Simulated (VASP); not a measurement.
A run of VASP 6.6.1:

The input POSCAR:

```
SnO
1.0
    3.1009230011     -0.0772758843     -0.0772758843
   -0.0772758843      3.1009230011     -0.0772758843
   -0.0772758843     -0.0772758843      3.1009230011
Sn O
1 1
Direct
    0.0000000000      0.0000000000      0.0000000000
    0.5000000000      0.5000000000      0.5000000000
```

Contents of INCAR.step1:

```
  PREC = Accurate
  ENCUT = 520
  EDIFF = 1E-5
  ISMEAR = -1
  SIGMA = 0.02
  LREAL = False
  LASPH = True
  NELM = 120
  ALGO = Normal
  ISIF = 2
  LWAVE = True
  LCHARG = False
  GGA = PE
  NBANDS = 17
  GGA_COMPAT = False
```

File INCAR.step2:

```
  PREC = Accurate
  ENCUT = 520
  EDIFF = 1E-6
  ISMEAR = -1
  SIGMA = 0.02
  LREAL = False
  LASPH = True
  NELM = 120
  ALGO = Normal
  ISIF = 2
  LWAVE = False
  LCHARG = False
  GGA = PE
  LHFCALC = True
  HFSCREEN = 0.2079
  PRECFOCK = Normal
  ISTART = 1
  NBANDS = 17
  GGA_COMPAT = False
```

KPOINTS

```
regular mesh
0
Gamma
  6 6 6
```

Potentials or basis: VASP PAW PBE potentials, release 64 (Sn_d, O).

Launch:

```bash
$ cat potpaw_PBE.64/Sn_d/POTCAR potpaw_PBE.64/O/POTCAR > POTCAR
$ cp INCAR.step1 INCAR
$ mpirun -np 1 vasp_std > vasp.out
$ cp INCAR.step2 INCAR
$ mpirun -np 1 vasp_std > vasp.out
```

Hardware: 1 thread of Intel Xeon 8259CL (shared host).

Q: How long does it take, and how much memory?

A: It took 70 min on 1 thread of Intel Xeon 8259CL, with other jobs on the host, peak memory 0.27 GiB. Counts: k points 32.
